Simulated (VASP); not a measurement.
# Na (Fm-3m) in VASP: notebook

Na is run at these levels: PBEsol+D3(BJ); tasks: relaxation of cell and atoms.

All numbers are computed with VASP 6.6.1; they aren't measurements. Logs are shortened: lines on timing, memory, paths and dates and some standing lists are left out, and cuts for length are marked.

## 1. The cell of the first run

The structure is cubic, space group Fm-3m (No. 225). Conventional cell: a = 3.178 Å, b = 3.178 Å, c = 3.178 Å, α = 90.00°, β = 90.00°, γ = 90.00°. Na (site symmetry m-3m) has 12 Na at 2.25 Å within 3.0 Å.

This isn't the form of Na at room conditions, which is bcc.

## 2. Relaxation of cell and atoms, PBEsol+D3(BJ), target pressure 200 GPa, at which the enthalpy is minimised

Input file INCAR:

```
PREC = Accurate
ENCUT = 500
EDIFF = 1E-7
ISMEAR = 0
SIGMA = 0.1
LREAL = False
LASPH = True
NELM = 120
ALGO = Normal
ISIF = 3
LWAVE = False
LCHARG = False
GGA = PS
IVDW = 12
IBRION = 2
NSW = 70
EDIFFG = -0.004
PSTRESS = 2000.0
GGA_COMPAT = False
NELMIN = 4
```

Input file KPOINTS:

```
regular mesh
0
Gamma
  22 22 22
```

Input file POSCAR:

```
Na
1.0
    0.0000000000      1.5887726549      1.5887726549
    1.5887726549      0.0000000000      1.5887726549
    1.5887726549      1.5887726549      0.0000000000
Na
1
Direct
    0.0000000000      0.0000000000      0.0000000000
```

Potentials or basis: VASP PAW PBE potentials, release 64 (Na_pv).

The run is started by

```sh
cat potpaw_PBE.64/Na_pv/POTCAR > POTCAR
mpirun -np 1 vasp_std > vasp.out
```

OUTCAR:

```text
PREC = Accurate
   ENCUT = 500
   EDIFF = 1E-7
   ISMEAR = 0
   LREAL = False
   LASPH = True
   NELM = 120
   ISIF = 3
   GGA = PS
   IVDW = 12
   IBRION = 2
   NSW = 70
   EDIFFG = -0.004
   PSTRESS = 2000.0
   NELMIN = 4
 IVDW          = 12

 ion  position               nearest neighbor table
   1  0.000  0.000  0.000-

  LATTYP: Found a face centered cubic cell.
 ALAT       =     3.1775453098

  Lattice vectors:

 A1 = (   0.0000000000,   1.5887726549,   1.5887726549)
 A2 = (   1.5887726549,   0.0000000000,   1.5887726549)
 A3 = (   1.5887726549,   1.5887726549,   0.0000000000)

Analysis of symmetry for initial positions (statically):
=====================================================================
 Subroutine PRICEL returns:
 Original cell was already a primitive cell.

 Routine SETGRP: Setting up the symmetry group for a
 face centered cubic supercell.

 Subroutine GETGRP returns: Found 48 space group operations
 (whereof 48 operations were pure point group operations)
 out of a pool of 48 trial point group operations.

The static configuration has the point symmetry O_h .

Analysis of symmetry for dynamics (positions and initial velocities):
=====================================================================
 Subroutine PRICEL returns:
 Original cell was already a primitive cell.

 Routine SETGRP: Setting up the symmetry group for a
 face centered cubic supercell.

 Subroutine GETGRP returns: Found 48 space group operations
 (whereof 48 operations were pure point group operations)
 out of a pool of 48 trial point group operations.

The dynamic configuration has the point symmetry O_h .

 Subroutine INISYM returns: Found 48 space group operations
 (whereof 48 operations are pure point group operations),
 and found     1 'primitive' translations

----------------------------------------------------------------------------------------

                                     Primitive cell

  volume of cell :       8.0208

  direct lattice vectors                    reciprocal lattice vectors
     0.000000000  1.588772655  1.588772655    -0.314708337  0.314708337  0.314708337
     1.588772655  0.000000000  1.588772655     0.314708337 -0.314708337  0.314708337
     1.588772655  1.588772655  0.000000000     0.314708337  0.314708337 -0.314708337

  length of vectors
     2.246863836  2.246863836  2.246863836     0.545090829  0.545090829  0.545090829

  position of ions in fractional coordinates (direct lattice)
     0.000000000  0.000000000  0.000000000

  ion indices of the primitive-cell ions
   primitive index   ion index
                 1           1

----------------------------------------------------------------------------------------

 KPOINTS: regular mesh

Automatic generation of k-mesh.
 Grid dimensions read from file:
 generate k-points for:   22   22   22

 Generating k-lattice:

  Cartesian coordinates                     Fractional coordinates (reciprocal lattice)
    -0.014304924  0.014304924  0.014304924     0.045454545  0.000000000  0.000000000
     0.014304924 -0.014304924  0.014304924     0.000000000  0.045454545  0.000000000
     0.014304924  0.014304924 -0.014304924     0.000000000  0.000000000  0.045454545

  Length of vectors
     0.024776856  0.024776856  0.024776856

  Shift w.r.t. Gamma in fractional coordinates (k-lattice)
     0.000000000  0.000000000  0.000000000

 Subroutine IBZKPT returns following result:
 ===========================================

 Found    328 irreducible k-points:

 Following reciprocal coordinates:
            Coordinates               Weight
  0.000000  0.000000  0.000000      1.000000
  0.045455  0.000000  0.000000      8.000000
  0.090909  0.000000  0.000000      8.000000
  0.136364  0.000000  0.000000      8.000000
  0.181818  0.000000  0.000000      8.000000
  0.227273  0.000000  0.000000      8.000000
[... 16 lines left out ...]
  0.500000  0.045455  0.000000     24.000000
 -0.454545  0.045455  0.000000     24.000000
 [... further k-points ...]
   k-points           NKPTS =    328   k-points in BZ     NKDIM =    328   number of bands    NBANDS=      7
   number of dos      NEDOS =    301   number of ions     NIONS =      1
   total plane-waves  NPLWV =   4096
   dimension x,y,z NGX =    16 NGY =   16 NGZ =   16
   dimension x,y,z NGXF=    32 NGYF=   32 NGZF=   32
   ions per type =               1
   NGX,Y,Z   is equivalent  to a cutoff of  11.84, 11.84, 11.84 a.u.
   NGXF,Y,Z  is equivalent  to a cutoff of  23.68, 23.68, 23.68 a.u.
 SYSTEM =  unknown system
   PREC   = accura    normal or accurate (medium, high low for compatibility)
   ISTART =      0    job   : 0-new  1-cont  2-samecut
   ICHARG =      2    charge: 1-file 2-atom 10-const
   ISPIN  =      1    spin polarized calculation?
   LNONCOLLINEAR =      F non collinear calculations
   LSORBIT =      F    spin-orbit coupling
   LASPH  =      T    aspherical Exc in radial PAW
   ENCUT  =  500.0 eV  36.75 Ry    6.06 a.u.   4.10  4.10  4.10*2*pi/ulx,y,z
   NELM   =    120;   NELMIN=  4; NELMDL= -5     # of ELM steps
   EDIFF  = 0.1E-06   stopping-criterion for ELM
   LREAL  =      F    real-space projection
   EDIFFG = -.4E-02   stopping-criterion for IOM
   NSW    =     70    number of steps for IOM
   IBRION =      2    ionic relax: 0-MD 1-quasi-New 2-CG
   NFREE  =      1    steps in history (QN), initial steepest desc. (CG)
   ISIF   =      3    stress and relaxation
   ISYM   =      2    0-nonsym 1-usesym 2-fastsym
   POTIM  = 0.5000    time-step for ionic-motion
   TEBEG  =    0.0;   TEEND  =   0.0 temperature during run
   PSTRESS= 2000.0 pullay stress
   NELECT =       7.0000    total number of electrons
   NUPDOWN=      -1.0000    fix difference up-down
   EMIN   =  10.00;   EMAX   =-10.00  energy-range for DOS
   EFERMI =   0.00;   METHOD = LEGACY
   ISMEAR =     0;   SIGMA  =   0.10  broadening in eV -4-tet -1-fermi 0-gaus
   EFERMI_NEDOS =   21; number of points for ismear=-14 and -15
   IALGO  =     38    algorithm
   IMIX   =      4    mixing-type and parameters
     AMIX     =   0.40;   BMIX     =  1.00
     AMIX_MAG =   1.60;   BMIX_MAG =  1.00
  volume/ion in A,a.u.               =       8.02        54.13
  Fermi-wavevector in a.u.,A,eV,Ry     =   1.564477  2.956432 33.301446  2.447587
  Thomas-Fermi vector in A             =   2.667095
   LORBIT       =      0    0 simple, 1 ext, 2 COOP (PROOUT), +10 PAW based schemes
   GGA     = PS    functional components
   LHFCALC =     F    Hartree Fock is set to
   AEXX    =    0.0000 exact exchange contribution
   IVDW    =    12    specifies the selected vdW correction
   LEPSILON=     F    determine dielectric tensor
   LRPA    =     F    only Hartree local field effects (RPA)
 conjugate gradient relaxation of ions
 non-spin polarized calculation
 Gauss-broadening in eV      SIGMA  =   0.10
  energy-cutoff  :      500.00
  volume of cell :        8.02
 maximum number of plane-waves:       211
   NGX =  9   NGY =  9   NGZ =  9

--------------------------------------- Ionic step        1  -------------------------------------------

 number of electron       7.0000007 magnetization

 Free energy of the ion-electron system (eV)
  ---------------------------------------------------
  ext. energy  EPLUGINS =         0.00000000
  ---------------------------------------------------
  free energy    TOTEN  =         3.89616159 eV

  energy without entropy =        3.89742857  energy(sigma->0) =        3.89679508

------------------------ aborting loop because EDIFF is reached ----------------------------------------

 Edisp (eV)   -0.73755

 E8    (eV) :    -0.5239

  FORCE on cell =-STRESS in cart. coord.  units (eV):
  Direction    XX          YY          ZZ          XY          YZ          ZX
  --------------------------------------------------------------------------------------
  -------------------------------------------------------------------------------------
  Total      10.10190    10.10190    10.10190     0.00000     0.00000     0.00000
  in kB    2017.89511  2017.89511  2017.89511     0.00000     0.00000     0.00000
  external pressure =       17.90 kB  Pullay stress =     2000.00 kB
[... 63 lines left out ...]
  enthalpy is  TOTEN    =        13.1720896862 eV   P V=       10.1426962548

--------------------------------------- Ionic step        3  -------------------------------------------

 number of electron       7.0000007 magnetization

 Free energy of the ion-electron system (eV)
  ---------------------------------------------------
  ext. energy  EPLUGINS =         0.00000000
  ---------------------------------------------------
  free energy    TOTEN  =         3.85986674 eV

  energy without entropy =        3.86113803  energy(sigma->0) =        3.86050239

 E-fermi :  12.1215     XC(G=0): -12.5560

 val. band max:       12.1212029761   @ k =   0.4545   0.3182   0.0000
 cond. band min:      12.1268170462   @ k =  -0.2273   0.3182   0.0909
 fundamental gap:      0.0056140701
 Fermi energy:        12.1215076777

 k-point     1 :       0.0000    0.0000    0.0000
  band No.  band energies     occupation
      1     -15.3879      2.00000
      2     -15.3879      2.00000
      3     -15.3879      2.00000
      4       3.8107      2.00000
      5      34.4990      0.00000
      6      34.4990      0.00000
      7      34.4990      0.00000
[... 221 lines left out ...]
 k-point    24 :      -0.4545    0.0455    0.0000
  band No.  band energies     occupation
      1     -18.0360      2.00000
      2     -15.6874      2.00000
      3     -15.6455      2.00000
      4      12.8365      0.00000
      5      14.9436      0.00000
      6      30.6893      0.00000
      7      31.9577      0.00000

 [... further k-points ...]

------------------------ aborting loop because EDIFF is reached ----------------------------------------

 Edisp (eV)   -0.73506

 E8    (eV) :    -0.5221

  FORCE on cell =-STRESS in cart. coord.  units (eV):
  Direction    XX          YY          ZZ          XY          YZ          ZX
  --------------------------------------------------------------------------------------
  -------------------------------------------------------------------------------------
  Total      10.04279    10.04279    10.04279     0.00000    -0.00000     0.00000
  in kB    1999.36447  1999.36447  1999.36447     0.00000    -0.00000     0.00000
  external pressure =       -0.64 kB  Pullay stress =     2000.00 kB
[... 16 lines left out ...]
  FREE ENERGIE OF THE ION-ELECTRON SYSTEM (eV)
  ---------------------------------------------------
  free  energy   TOTEN  =         3.1248056337 eV

  energy  without entropy=        3.1260769189  energy(sigma->0) =        3.12544128

  enthalpy is  TOTEN    =        13.1707860417 eV   P V=       10.0459804080

 reached required accuracy - stopping structural energy minimisation
```

It took 20 s on 1 thread of Intel Xeon (Emerald Rapids), shared host; peak memory 0.13 GiB.

Results:

```
Free energy                                                : 3.1248 eV
Relaxed volume                                             : 8.05 Å³/atom
Relaxed cell                                               : a = 2.249 Å, b = 2.249 Å, c = 2.249 Å, α = 60.00°, β = 60.00°, γ = 60.00°
Space group after relaxing (to 0.1 Å)                      : Fm-3m (No. 225)
Energy change on relaxing (the run minimises the enthalpy) : -33.8 meV/atom
Ionic steps                                                : 3
Pressure after relaxing                                    : 199.9 GPa
Band gap on the k mesh                                     : zero (an odd number of electrons rules out a gap without spin polarisation)
Dispersion energy per atom                                 : -0.735 eV
```

The path:
```tsv
step	energy change (eV)	largest force (eV/Å)	pressure (GPa)	volume (Å³)
1	0.0000	0.0000	201.79	8.02
2	-0.1292	0.0000	194.50	8.13
3	-0.0338	0.0000	199.94	8.05
```

Final structure:
```xyz
1
Lattice="0.0000 1.5906 1.5906 1.5906 0.0000 1.5906 1.5906 1.5906 0.0000" Properties=species:S:1:pos:R:3 pbc="T T T"
Na    0.0000    0.0000    0.0000
```

Caveat: the cell is relaxed towards a set pressure, so the run minimises the enthalpy, not the energy; the PAW data sets were made with another functional, which shifts forces and pressure a little.

## 3. Relaxation of cell and atoms, PBEsol+D3(BJ), target pressure 200 GPa, at which the enthalpy is minimised

Input file INCAR:

```
ALGO = Normal
EDIFF = 1E-7
EDIFFG = -0.002
ENCUT = 500
GGA = PS
GGA_COMPAT = F
IBRION = 2
ISIF = 3
ISMEAR = 0
IVDW = 12
LASPH = T
LCHARG = F
LREAL = F
LWAVE = F
NELM = 120
NELMIN = 4
NSW = 100
PREC = Accurate
PSTRESS = 2000.0
SIGMA = 0.1
```

Input file KPOINTS:

```
k-points
0
Gamma
  22 22 22
```

POSCAR is that of step 2.

Potentials or basis: VASP PAW PBE potentials, release 64 (Na_pv).

The run is started by

```sh
cat potpaw_PBE.64/Na_pv/POTCAR > POTCAR
mpirun -np 1 vasp_std > vasp.out
```

Run time: 38 s. Hardware: 1 thread of Intel Xeon 8481C, shared host; peak memory 0.13 GiB.

The run converged. Its results:

```
Free energy                                                : 3.1260 eV
Relaxed volume                                             : 8.05 Å³/atom
Relaxed cell                                               : a = 2.249 Å, b = 2.249 Å, c = 2.249 Å, α = 60.00°, β = 60.00°, γ = 60.00°
Space group after relaxing (to 0.1 Å)                      : Fm-3m (No. 225)
Energy change on relaxing (the run minimises the enthalpy) : -32.6 meV/atom
Ionic steps                                                : 4
Pressure after relaxing                                    : 200.0 GPa
Band gap on the k mesh                                     : zero (an odd number of electrons rules out a gap without spin polarisation)
Dispersion energy per atom                                 : -0.735 eV
```

Step by step:
```tsv
step	energy change (eV)	largest force (eV/Å)	pressure (GPa)	volume (Å³)
1	0.0000	0.0000	201.79	8.02
2	-0.1292	0.0000	194.50	8.13
3	-0.0338	0.0000	199.94	8.05
4	-0.0326	0.0000	200.00	8.05
```

Final structure:
```cif
data_structure
_symmetry_space_group_name_H-M 'P 1'
_symmetry_Int_Tables_number 1
_cell_length_a 2.2493
_cell_length_b 2.2493
_cell_length_c 2.2493
_cell_angle_alpha 60.000
_cell_angle_beta 60.000
_cell_angle_gamma 60.000
_cell_volume 8.05
loop_
_atom_site_label
_atom_site_type_symbol
_atom_site_fract_x
_atom_site_fract_y
_atom_site_fract_z
_atom_site_occupancy
Na1 Na 0.00000 0.00000 0.00000 1
```

Levels at points of the mesh, in eV from the Fermi level:
```tsv
k point	band 2	band 3	band 4	band 5	band 6	band 7
(0.00, 0.00, 0.00)	-27.51	-27.51	-8.31	22.38	22.38	22.38
(0.50, 0.00, 0.00)	-27.77	-27.77	1.30	2.08	19.76	19.76
(0.50, 0.50, 0.00)	-28.30	-28.30	1.90	5.31	9.21	19.41
```

Caveat: the cell is relaxed towards a set pressure, so the run minimises the enthalpy, not the energy; the PAW data sets were made with another functional, which shifts forces and pressure a little.
